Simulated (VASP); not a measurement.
# B (Im-3m) in VASP: a series of runs, part 2 of 2

VASP 6.6.1. The steps go on from the part before.

**3. Single point, PBE (volume scaled by 1.02)**

The input, INCAR:

```
PREC     = Accurate       # precision mode
ENCUT    = 520            # plane-wave cutoff, eV
EDIFF    = 1E-7           # SCF threshold, eV
ISMEAR   = -1             # smearing method
SIGMA    = 0.08           # smearing width, eV
LREAL    = False          # projectors in reciprocal space
LASPH    = True           # aspherical terms in the spheres
NELM     = 100            # most SCF steps
ALGO     = Normal         # electronic algorithm
ISIF     = 2              # what is computed and relaxed
LWAVE    = False          # write WAVECAR
LCHARG   = False          # write CHGCAR
GGA      = PE             # functional
NBANDS   = 8              # bands
```

The input, KPOINTS:

```
Automatic mesh
0
Gamma
  18 18 18
```

The input, POSCAR:

```
B
1.0
   -1.1614417766      1.1614417766      1.1614417766
    1.1614417766     -1.1614417766      1.1614417766
    1.1614417766      1.1614417766     -1.1614417766
B
1
Direct
    0.0000000000      0.0000000000      0.0000000000
```

Potentials or basis: VASP PAW PBE potentials, release 64 (B).

Launch:

```
$ cat potpaw_PBE.64/B/POTCAR > POTCAR
$ mpirun -np 1 vasp_std > vasp.out
```

OUTCAR:

```text
PREC = Accurate
   ENCUT = 520
   EDIFF = 1E-7
   ISMEAR = -1
   LREAL = False
   LASPH = True
   NELM = 100
   ISIF = 2
   GGA = PE

 ion  position               nearest neighbor table
   1  0.000  0.000  0.000-

  LATTYP: Found a body centered cubic cell.
 ALAT       =     2.3228835532

  Lattice vectors:

 A1 = (  -1.1614417766,   1.1614417766,   1.1614417766)
 A2 = (   1.1614417766,  -1.1614417766,   1.1614417766)
 A3 = (   1.1614417766,   1.1614417766,  -1.1614417766)

Analysis of symmetry for initial positions (statically):
=====================================================================
 Subroutine PRICEL returns:
 Original cell was already a primitive cell.

 Routine SETGRP: Setting up the symmetry group for a
 body centered cubic supercell.

 Subroutine GETGRP returns: Found 48 space group operations
 (whereof 48 operations were pure point group operations)
 out of a pool of 48 trial point group operations.

The static configuration has the point symmetry O_h .

Analysis of symmetry for dynamics (positions and initial velocities):
=====================================================================
 Subroutine PRICEL returns:
 Original cell was already a primitive cell.

 Routine SETGRP: Setting up the symmetry group for a
 body centered cubic supercell.

 Subroutine GETGRP returns: Found 48 space group operations
 (whereof 48 operations were pure point group operations)
 out of a pool of 48 trial point group operations.

The dynamic configuration has the point symmetry O_h .

 Subroutine INISYM returns: Found 48 space group operations
 (whereof 48 operations are pure point group operations),
 and found     1 'primitive' translations

----------------------------------------------------------------------------------------

                                     Primitive cell

  volume of cell :       6.2669

  direct lattice vectors                    reciprocal lattice vectors
    -1.161441777  1.161441777  1.161441777     0.000000000  0.430499410  0.430499410
     1.161441777 -1.161441777  1.161441777     0.430499410  0.000000000  0.430499410
     1.161441777  1.161441777 -1.161441777     0.430499410  0.430499410  0.000000000

  length of vectors
     2.011676167  2.011676167  2.011676167     0.608818105  0.608818105  0.608818105

  position of ions in fractional coordinates (direct lattice)
     0.000000000  0.000000000  0.000000000

  ion indices of the primitive-cell ions
   primitive index   ion index
                 1           1

----------------------------------------------------------------------------------------

 KPOINTS: Automatic mesh

Automatic generation of k-mesh.
 Grid dimensions read from file:
 generate k-points for:   18   18   18

 Generating k-lattice:

  Cartesian coordinates                     Fractional coordinates (reciprocal lattice)
     0.000000000  0.023916634  0.023916634     0.055555556  0.000000000  0.000000000
     0.023916634  0.000000000  0.023916634     0.000000000  0.055555556  0.000000000
     0.023916634  0.023916634  0.000000000     0.000000000  0.000000000  0.055555556

  Length of vectors
     0.033823228  0.033823228  0.033823228

  Shift w.r.t. Gamma in fractional coordinates (k-lattice)
     0.000000000  0.000000000  0.000000000

 Subroutine IBZKPT returns following result:
 ===========================================

 Found    195 irreducible k-points:

 Following reciprocal coordinates:
            Coordinates               Weight
  0.000000  0.000000  0.000000      1.000000
  0.055556  0.000000  0.000000     12.000000
  0.111111  0.000000  0.000000     12.000000
  0.166667  0.000000  0.000000     12.000000
  0.222222  0.000000  0.000000     12.000000
  0.277778  0.000000  0.000000     12.000000
[... 16 lines left out ...]
  0.333333  0.111111  0.000000     48.000000
  0.388889  0.111111  0.000000     48.000000
 [... further k-points ...]
   k-points           NKPTS =    195   k-points in BZ     NKDIM =    195   number of bands    NBANDS=      8
   number of dos      NEDOS =    301   number of ions     NIONS =      1
   total plane-waves  NPLWV =   4096
   dimension x,y,z NGX =    16 NGY =   16 NGZ =   16
   dimension x,y,z NGXF=    32 NGYF=   32 NGZF=   32
   ions per type =               1
   NGX,Y,Z   is equivalent  to a cutoff of  13.22, 13.22, 13.22 a.u.
   NGXF,Y,Z  is equivalent  to a cutoff of  26.44, 26.44, 26.44 a.u.
 SYSTEM =  unknown system
   PREC   = accura    normal or accurate (medium, high low for compatibility)
   ISTART =      0    job   : 0-new  1-cont  2-samecut
   ICHARG =      2    charge: 1-file 2-atom 10-const
   ISPIN  =      1    spin polarized calculation?
   LNONCOLLINEAR =      F non collinear calculations
   LSORBIT =      F    spin-orbit coupling
   LASPH  =      T    aspherical Exc in radial PAW
   ENCUT  =  520.0 eV  38.22 Ry    6.18 a.u.   3.74  3.74  3.74*2*pi/ulx,y,z
   NELM   =    100;   NELMIN=  2; NELMDL= -5     # of ELM steps
   EDIFF  = 0.1E-06   stopping-criterion for ELM
   LREAL  =      F    real-space projection
   EDIFFG = 0.1E-05   stopping-criterion for IOM
   NSW    =      0    number of steps for IOM
   IBRION =     -1    ionic relax: 0-MD 1-quasi-New 2-CG
   NFREE  =      0    steps in history (QN), initial steepest desc. (CG)
   ISIF   =      2    stress and relaxation
   ISYM   =      2    0-nonsym 1-usesym 2-fastsym
   POTIM  = 0.5000    time-step for ionic-motion
   TEBEG  =    0.0;   TEEND  =   0.0 temperature during run
   PSTRESS=    0.0 pullay stress
   NELECT =       3.0000    total number of electrons
   NUPDOWN=      -1.0000    fix difference up-down
   EMIN   =  10.00;   EMAX   =-10.00  energy-range for DOS
   EFERMI =   0.00;   METHOD = LEGACY
   ISMEAR =    -1;   SIGMA  =   0.08  broadening in eV -4-tet -1-fermi 0-gaus
   EFERMI_NEDOS =   21; number of points for ismear=-14 and -15
   IALGO  =     38    algorithm
   IMIX   =      4    mixing-type and parameters
     AMIX     =   0.40;   BMIX     =  1.00
     AMIX_MAG =   1.60;   BMIX_MAG =  1.00
  volume/ion in A,a.u.               =       6.27        42.29
  Fermi-wavevector in a.u.,A,eV,Ry     =   1.280652  2.420081 22.314502  1.640070
  Thomas-Fermi vector in A             =   2.413067
   LORBIT       =      0    0 simple, 1 ext, 2 COOP (PROOUT), +10 PAW based schemes
   GGA     = PE    functional components
   LHFCALC =     F    Hartree Fock is set to
   AEXX    =    0.0000 exact exchange contribution
   IVDW    =     0    specifies the selected vdW correction
   LEPSILON=     F    determine dielectric tensor
   LRPA    =     F    only Hartree local field effects (RPA)
 non-spin polarized calculation
  energy-cutoff  :      520.00
  volume of cell :        6.27
 maximum number of plane-waves:       178
   NGX =  7   NGY =  7   NGZ =  7

 number of electron       3.0000000 magnetization

 Free energy of the ion-electron system (eV)
  ---------------------------------------------------
  ext. energy  EPLUGINS =         0.00000000
  ---------------------------------------------------
  free energy    TOTEN  =        -4.99250884 eV

  energy without entropy =       -4.98736362  energy(sigma->0) =       -4.98993623

 E-fermi :   9.7630     XC(G=0): -12.7740

 val. band max:        9.6969001660   @ k =  -0.2778   0.5000   0.0556
 cond. band min:       9.7683911657   @ k =  -0.4444   0.5000   0.3889
 fundamental gap:      0.0714909996
 Fermi energy:         9.7630429339

 k-point     1 :       0.0000    0.0000    0.0000
  band No.  band energies     occupation
      1      -8.6514      2.00000
      2      25.0073      0.00000
      3      25.0073      0.00000
      4      25.0073      0.00000
      5      43.1656      0.00000
      6      43.1656      0.00000
      7      43.1656      0.00000
      8      46.9668      0.00000

 k-point     2 :       0.0556    0.0000    0.0000
  band No.  band energies     occupation
      1      -8.5130      2.00000
      2      24.5577      0.00000
      3      24.6707      0.00000
      4      24.9247      0.00000
      5      41.8273      0.00000
      6      41.9160      0.00000
      7      43.8265      0.00000
      8      45.3848      0.00000
[... 221 lines left out ...]
 k-point    23 :       0.3333    0.1111    0.0000
  band No.  band energies     occupation
      1      -1.5928      2.00000
      2       9.2737      1.99560
      3      17.1701      0.00000
      4      21.0646      0.00000
      5      34.6004      0.00000
      6      35.9523      0.00000
      7      46.4524      0.00000
      8      50.6926      0.00000

 k-point    24 :       0.3889    0.1111    0.0000
  band No.  band energies     occupation
      1       0.1952      2.00000
      2       6.7216      2.00000
      3      16.7785      0.00000
      4      20.7645      0.00000
      5      34.2939      0.00000
      6      36.1683      0.00000
      7      47.5375      0.00000
      8      49.5725      0.00000

 [... further k-points ...]
[... 5 lines left out ...]
  --------------------------------------------------------------------------------------
  -------------------------------------------------------------------------------------
  Total       -0.1741757     -0.1741757     -0.1741757      0.0000000      0.0000000     -0.0000000
  in kB      -44.5293024    -44.5293024    -44.5293024      0.0000000      0.0000000     -0.0000000
  external PRESSURE =     -44.5293024 kB  Pullay stress =       0.0000000 kB

 VOLUME and BASIS-vectors are now :
 -----------------------------------------------------------------------------
  energy-cutoff  :      520.00
  volume of cell :        6.27
      direct lattice vectors                 reciprocal lattice vectors
    -1.161441777  1.161441777  1.161441777     0.000000000  0.430499410  0.430499410
     1.161441777 -1.161441777  1.161441777     0.430499410  0.000000000  0.430499410
     1.161441777  1.161441777 -1.161441777     0.430499410  0.430499410  0.000000000

 POSITION                                       TOTAL-FORCE (eV/Angst)
 -----------------------------------------------------------------------------------
      0.00000      0.00000      0.00000         0.000000     -0.000000      0.000000
 -----------------------------------------------------------------------------------
    total drift:                               -0.000000      0.000000      0.000000

  FREE ENERGIE OF THE ION-ELECTRON SYSTEM (eV)
  ---------------------------------------------------
  free  energy   TOTEN  =        -4.9925088438 eV

  energy  without entropy=       -4.9873636168  energy(sigma->0) =       -4.98993623
```

Run time: 6.5 s. Hardware: 1 thread of Intel Xeon 6975P-C, shared host; peak memory 0.11 GiB.

What came out:

```yaml
Free_energy: -4.9925 eV
Pressure: -4.5 GPa
```

Levels at points of the mesh, in eV from the Fermi level:
```csv
k point,band 1,band 2,band 3,band 4,band 5,band 6
"(0.00, 0.00, 0.00)",-18.41,15.24,15.24,15.24,33.40,33.40
"(0.50, 0.00, 0.00)",-8.99,-4.61,8.55,12.42,21.95,25.30
"(0.50, 0.50, 0.50)",0.40,0.40,0.40,10.17,10.17,10.98
```

Caveat: the cell differs from its parent crystal (volume scaled by 1.02).

**4. Single point, PBE (volume scaled by 1.04)**

The input, INCAR:

```
SYSTEM = B
ALGO     = Normal         ! electronic algorithm
EDIFF    = 1E-6           ! SCF threshold, eV
ENCUT    = 520            ! plane-wave cutoff, eV
GGA      = PE             ! functional
ISIF     = 2              ! what is computed and relaxed
ISMEAR   = -1             ! smearing method
LASPH    = .TRUE.         ! aspherical terms in the spheres
LCHARG   = .TRUE.         ! write CHGCAR
LELF     = .TRUE.         ! ELF
LREAL    = .FALSE.        ! projectors in reciprocal space
LVHAR    = .TRUE.       
LWAVE    = .FALSE.        ! write WAVECAR
NBANDS   = 8              ! bands
NELM     = 60             ! most SCF steps
PREC     = Accurate       ! precision mode
SIGMA    = 0.08           ! smearing width, eV
```

The input, KPOINTS:

```
k-points
0
G
  18 18 18
  0 0 0
```

The input, POSCAR:

```
B
1.0
   -1.1689838176      1.1689838176      1.1689838176
    1.1689838176     -1.1689838176      1.1689838176
    1.1689838176      1.1689838176     -1.1689838176
B
1
Direct
    0.0000000000      0.0000000000      0.0000000000
```

Launch:

```
$ cat potpaw_PBE.64/B/POTCAR > POTCAR
$ mpirun -np 1 vasp_std > vasp.out
```

Run time: 6.5 s. Hardware: 1 thread of Intel Xeon 6975P-C, shared host; peak memory 0.11 GiB.

The run converged. Its results:

```
Free energy : -4.9877 eV
Pressure    : -8.3 GPa
```

Levels at points of the mesh, in eV from the Fermi level:
| k point | band 1 | band 2 | band 3 | band 4 |
| --- | --- | --- | --- | --- |
| (0.00, 0.00, 0.00) | -18.18 | 14.99 | 14.99 | 14.99 |
| (0.50, 0.00, 0.00) | -8.82 | -4.59 | 8.42 | 12.24 |
| (0.50, 0.50, 0.50) | 0.41 | 0.41 | 0.41 | 10.14 |

Caveat: the cell differs from its parent crystal (volume scaled by 1.04).

**5. Relaxation of cell and atoms, PBE**

This run uses another cell than the first one, of 11.12 Å³/atom, 1.847 times its volume.

The input, INCAR:

```
SYSTEM = B
PREC     = Accurate       ! precision mode
ENCUT    = 600            ! plane-wave cutoff, eV
EDIFF    = 1E-6           ! SCF threshold, eV
ISMEAR   = -1             ! smearing method
SIGMA    = 0.08           ! smearing width, eV
LREAL    = .False.        ! projectors in reciprocal space
LASPH    = .True.         ! aspherical terms in the spheres
NELM     = 60             ! most SCF steps
ALGO     = Normal         ! electronic algorithm
ISIF     = 3              ! what is computed and relaxed
LWAVE    = .False.        ! write WAVECAR
LCHARG   = .False.        ! write CHGCAR
GGA      = PE             ! functional
IBRION   = 2              ! ionic algorithm
NSW      = 100            ! ionic steps
EDIFFG   = -0.005         ! ionic threshold
```

The input, KPOINTS:

```
Automatic mesh
0
Gamma
  18 18 18
  0 0 0
```

The input, POSCAR:

```
B
1.0
   -1.4062500000      1.4062500000      1.4062500000
    1.4062500000     -1.4062500000      1.4062500000
    1.4062500000      1.4062500000     -1.4062500000
B
1
Direct
    0.0000000000      0.0000000000      0.0000000000
```

Launch:

```
$ cat potpaw_PBE.64/B/POTCAR > POTCAR
$ mpirun -np 1 vasp_std > vasp.out
```

Run time: 82 s. Hardware: 1 thread of Intel Xeon 6975P-C, shared host; peak memory 0.13 GiB.

Results (log left out):

```
Free energy                            : -4.9966 eV
Relaxed volume                         : 6.14 Å³/atom
Relaxed cell                           : a = 1.998 Å, b = 1.998 Å, c = 1.998 Å, α = 109.47°, β = 109.47°, γ = 109.47°
Space group after relaxing (to 0.05 Å) : Im-3m (No. 229)
Energy gained by relaxing              : 950.5 meV/atom
Ionic steps                            : 20
Pressure after relaxing                : -0.1 GPa
```

Step by step:
| step | energy change (eV) | largest force (eV/Å) | pressure (GPa) | volume (Å³) |
| --- | --- | --- | --- | --- |
| 1 | 0.0000 | 0.0000 | -36.02 | 11.12 |
| 2 | -0.7940 | 0.0000 | -29.19 | 7.56 |
| 3 | -0.9464 | 0.0000 | -6.58 | 6.33 |
| 4 | -0.9498 | 0.0000 | 2.87 | 6.07 |
| 5 | -0.9505 | 0.0000 | -0.32 | 6.15 |
| 6 | -0.9505 | 0.0000 | -0.32 | 6.15 |
| 7 | -0.9505 | 0.0000 | -0.31 | 6.15 |
| 8 | -0.9505 | 0.0000 | -0.31 | 6.15 |
| 9 | -0.9505 | 0.0000 | -0.31 | 6.15 |
| 10 | -0.9505 | 0.0000 | -0.31 | 6.15 |
| 11 | -0.9505 | 0.0000 | -0.31 | 6.15 |
| 12 | -0.9505 | 0.0000 | -0.31 | 6.15 |
| 13 | -0.9505 | 0.0000 | -0.31 | 6.15 |
| 14 | -0.9505 | 0.0000 | -0.31 | 6.15 |
| 15 | -0.9505 | 0.0000 | -0.30 | 6.15 |
| 16 | -0.9505 | 0.0000 | -0.29 | 6.15 |
| 17 | -0.9505 | 0.0000 | -0.28 | 6.15 |
| 18 | -0.9505 | 0.0000 | -0.25 | 6.15 |
| 19 | -0.9505 | 0.0000 | -0.18 | 6.15 |
| 20 | -0.9505 | 0.0000 | -0.05 | 6.14 |

Final structure:
```yaml
crystal:
  lattice:
    - [-1.15371, 1.15371, 1.15371]
    - [1.15371, -1.15371, 1.15371]
    - [1.15371, 1.15371, -1.15371]
  atoms:
    - { symbol: B, position: [0.00000, 0.00000, 0.00000] }
```

Levels at points of the mesh, in eV from the Fermi level:
```
           k point  band 1  band 2  band 3  band 4
(0.00, 0.00, 0.00)  -18.65   15.52   15.52   15.52
(0.50, 0.00, 0.00)   -9.16   -4.63    8.69   12.62
(0.50, 0.50, 0.50)    0.39    0.39    0.39   10.21
```

Caveat: the volume moved by over 15 % at a fixed basis, so the end points are rough.

**6. The runs side by side**

```csv
task,cell,cutoff (eV),gap on the mesh (eV),pressure (GPa)
single point,"a = 1.985 Å, angles 109.5°, 1 atom",520,none,4.8
single point,"a = 2.012 Å, angles 109.5°, 1 atom",520,none,-4.5
single point,"a = 2.025 Å, angles 109.5°, 1 atom",520,none,-8.3
relaxation of cell and atoms,"relaxed from a = 2.436 Å, angles 109.5°, 1 atom",600,none,-0.1
```

Alike in all rows: level PBE; potentials or basis VASP PAW PBE potentials, release 64 (B); no spin polarisation; k mesh 18 × 18 × 18; smearing fermi-dirac 0.08 eV.

Caveats: the volume moved by over 15 % at a fixed basis, so the end points are rough (some runs).

Total energies depend on the potentials used, so only differences within one code and one set of settings carry meaning.
